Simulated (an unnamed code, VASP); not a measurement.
# Mg3Cd2Te3: VASP beside the unnamed code

```
CELL_PARAMETERS angstrom
-3.29079 3.29079 5.77231
3.29079 -3.29079 5.77231
3.29079 3.29079 -5.77231
ATOMIC_POSITIONS crystal
Mg 0.50000 0.50000 0.00000
Mg 0.50000 0.00000 0.50000
Mg 0.00000 0.50000 0.50000
Cd 0.26166 0.26166 0.00000
Cd 0.73834 0.73834 0.00000
Te 0.75000 0.25000 0.50000
Te 0.25000 0.75000 0.50000
Te 0.00000 0.00000 0.00000
```

Alike in both runs: task relaxation of cell and atoms; functional PBE; k mesh 4 × 4 × 4; occupations gaussian, width 0.2 eV; no spin polarisation.

|  | VASP | unnamed code |
| --- | --- | --- |
| version | VASP 6.6.1 | unnamed code |
| potentials or method | VASP PAW PBE potentials, release 64 (Mg, Cd, Te) | scalar-relativistic, plane waves, PAW |
| plane-wave cutoff (eV) | 600 | 420 |
| valence electrons in the cell | 48 | 118 |

```csv
,VASP,unnamed code,unnamed code less VASP
"gap on the k mesh at the Fermi level, each at its own relaxed structure (eV)",none,none,-
relaxed volume (Å³/atom),28.50,28.63,+0.133
relaxed length of the cell vector where the two differ most in proportion (Å),7.427,7.455,+0.0275
```

A gap of «none» marks a metal or a gap that the smearing closes. VASP's potentials hold 48 valence electrons a cell and the unnamed code's 118, so a difference there can come from the potentials and not from the codes.

Neither program's run includes spin-orbit coupling.

Run times:

|  | VASP | unnamed code |
| --- | --- | --- |
| wall time | not given | 63 s |
| run on | 1 core | 1 thread |
| processor | Intel Xeon Platinum 8559C (Emerald Rapids) | Intel Xeon Platinum 8375C (Ice Lake) |
| launch command | `mpirun -np 1 vasp_std > vasp.out` | `dft run input.yaml --threads 1 --pin off --max-ram 2560MiB --backend cpu --events-out ev --progress --plain --runs-dir out` |

Each run was timed once on a shared host, so it is rough. The unnamed code's time covers its whole relaxation, of 5 steps. The unnamed code was a development build.
